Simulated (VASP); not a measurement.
Input of a VASP 6.6.1 run:

File POSCAR:

```
WC
1.0
    0.0000000000      2.1926840000      2.1926840000
    2.1926840000      0.0000000000      2.1926840000
    2.1926840000      2.1926840000      0.0000000000
W C
1 1
Direct
    0.0000000000      0.0000000000      0.0000000000
    0.4315906898      0.4315906898      0.4716639359
```

The input INCAR.step1:

```
ALGO     = Normal         # electronic algorithm
EDIFF    = 1E-4           # SCF threshold, eV
ENCUT    = 520            # plane-wave cutoff, eV
GGA      = PE             # functional
ISMEAR   = 0              # smearing method
LASPH    = T              # aspherical terms in the spheres
LCHARG   = F              # write CHGCAR
LREAL    = F              # projectors in reciprocal space
LWAVE    = T              # write WAVECAR
NBANDS   = 16             # bands
NELM     = 80             # most SCF steps
PREC     = Accurate       # precision mode
SIGMA    = 0.15           # smearing width, eV
```

Contents of INCAR.step2:

```
ALGO     = Normal         # electronic algorithm
EDIFF    = 1E-6           # SCF threshold, eV
ENCUT    = 520            # plane-wave cutoff, eV
ISIF     = 2              # what is computed and relaxed
ISMEAR   = 0              # smearing method
ISTART   = 1            
LASPH    = T              # aspherical terms in the spheres
LCHARG   = F              # write CHGCAR
LMIXTAU  = T            
LREAL    = F              # projectors in reciprocal space
LWAVE    = F              # write WAVECAR
METAGGA  = R2SCAN         # meta-GGA
NBANDS   = 16             # bands
NELM     = 80             # most SCF steps
PREC     = Accurate       # precision mode
SIGMA    = 0.15           # smearing width, eV
```

File KPOINTS:

```
k-points
0
Gamma
  18 18 18
```

Potentials or basis: VASP PAW PBE potentials, release 64 (W_sv, C).

The run is started by

```console
$ cat potpaw_PBE.64/W_sv/POTCAR potpaw_PBE.64/C/POTCAR > POTCAR
$ cp INCAR.step1 INCAR
$ mpirun -np 1 vasp_std > vasp.out
$ cp INCAR.step2 INCAR
$ mpirun -np 1 vasp_std > vasp.out
```

(1) Estimate the band gap on the k mesh.

(2) Estimate the largest force.

(3) Predict the pressure.

## Answers

(1) zero (bands 9 and 10 overlap by 3.36 eV).

(2) 3.692 eV/Å.

(3) 23.3 GPa.

Caveat: the cell differs from its parent crystal (atom 2 (C) moved by (-0.300, -0.300) A along [1 1 0] and z); the stress differs along the axes, from 16 to 38 GPa; the PAW data sets were made with another functional, which shifts forces and pressure a little; spin-orbit coupling is left out, which moves the levels of the heavy elements.

Cost: the r2SCAN single point behind this (2 atoms in its input) took 15 min of wall time on one MPI rank of Intel Xeon 8259CL. The host was shared, so the time is rough.
